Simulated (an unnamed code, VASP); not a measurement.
## One calculation of MgO, two programs

File INCAR:

```
SYSTEM = MgO
PREC = Accurate
ENCUT = 840
EDIFF = 1E-6
ISMEAR = 0
SIGMA = 0.02
LREAL = .False.
LASPH = .True.
NELM = 120
ALGO = Normal
ISIF = 2
LWAVE = .False.
LCHARG = .False.
GGA = PE
NBANDS = 15
GGA_COMPAT = .False.
```

The input KPOINTS:

```
regular mesh
0
Gamma
  8 8 8
  0 0 0
```

The input POSCAR:

```
MgO
1.0
    0.0000000000      2.1287000000      2.1287000000
    2.1287000000      0.0000000000      2.1287000000
    2.1287000000      2.1287000000      0.0000000000
Mg O
1 1
Direct
    0.0000000000      0.0000000000      0.0000000000
    0.5000000000      0.5000000000      0.5000000000
```

Input for the unnamed code:

```yaml
crystal:
  lattice:
    - [0.0, 2.1287, 2.1287]
    - [2.1287, 0.0, 2.1287]
    - [2.1287, 2.1287, 0.0]
  atoms:
    - { symbol: Mg, position: [0.0, 0.0, 0.0] }
    - { symbol: O, position: [0.5, 0.5, 0.5] }
basis:
  ecutwfc: 420
kpoints:
  mp_grid: { grid: [8, 8, 8] }
hamiltonian:
  xc: pbe
scf:
  occupations: { method: gaussian, width: 0.02 }
output:
  forces: true
  stress: true
  eigenvalues: true
```

Alike in both runs: task single point; functional PBE; k mesh 8 × 8 × 8; occupations gaussian, width 0.02 eV; no spin polarisation.

|  | VASP | unnamed code |
| --- | --- | --- |
| version | VASP 6.6.1 | unnamed code |
| potentials or method | VASP PAW PBE potentials, release 64 (Mg_sv, O) | scalar-relativistic, plane waves, PAW |
| plane-wave cutoff (eV) | 840 | 420 |
| valence electrons in the cell | 16 | 16 |

```csv
,VASP,unnamed code,unnamed code less VASP
gap on the k mesh at the Fermi level (eV),4.43,4.44,+0.003
least direct gap on the mesh (eV),4.43,4.44,+0.003
pressure (GPa),-0.3,-0.4,-0.04
```

Time and hardware:

- unnamed code: 0.22 s of wall time on 4 threads of an Intel Xeon 6975P-C (Granite Rapids), started by `dft run input.yaml --threads 4 --pin off --max-ram 12288MiB --backend cpu --events-out ev --progress --plain --runs-dir out`.

Each run was timed once on a shared host, so it is rough. A run may also have computed things that aren't shown. The unnamed code was a development build.
